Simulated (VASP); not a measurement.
Input of a VASP 6.6.1 run:

Contents of INCAR:

```
PREC     = Accurate       # precision mode
ENCUT    = 520            # plane-wave cutoff, eV
EDIFF    = 1E-6           # SCF threshold, eV
ISMEAR   = 0              # smearing method
SIGMA    = 0.1            # smearing width, eV
LREAL    = F              # projectors in reciprocal space
LASPH    = T              # aspherical terms in the spheres
NELM     = 60             # most SCF steps
ALGO     = Normal         # electronic algorithm
ISIF     = 2              # what is computed and relaxed
LWAVE    = F              # write WAVECAR
LCHARG   = F              # write CHGCAR
GGA      = PE             # functional
NBANDS   = 27             # bands
```

The input KPOINTS:

```
Automatic mesh
0
Gamma
  8 8 14
```

The input POSCAR:

```
Si2Ni
1.0
    5.5635918447      0.0000000000      0.0000000000
    0.0000000000      5.6233794606      0.0000000000
    0.0000000000      0.0000000000      2.6301979895
Si Ni
4 2
Direct
    0.1777904446      0.3792970042      0.0000000000
    0.8222095554      0.6207029958      0.0000000000
    0.6777904446      0.1207029958      0.5000000000
    0.3222095554      0.8792970042      0.5000000000
    0.0000000000      0.0000000000      0.0000000000
    0.5000000000      0.5000000000      0.5000000000
```

Potentials or basis: VASP PAW PBE potentials, release 64 (Si, Ni).

Run with:

```sh
$ cat potpaw_PBE.64/Si/POTCAR potpaw_PBE.64/Ni/POTCAR > POTCAR
$ mpirun -np 1 vasp_std > vasp.out
```

(1) What does it give for the band gap on the k mesh?

(2) Estimate the pressure.

(3) Estimate the largest force.

Results:

(1) zero (bands 18 and 19 overlap by 1.58 eV).

(2) 0.0 GPa.

(3) 0.005 eV/Å.

Time and hardware: the PBE single point behind this (6 atoms in its input) took 2.9 min (wall time) on one MPI rank of Intel Xeon 6975P-C (Granite Rapids). The host was shared with other jobs.
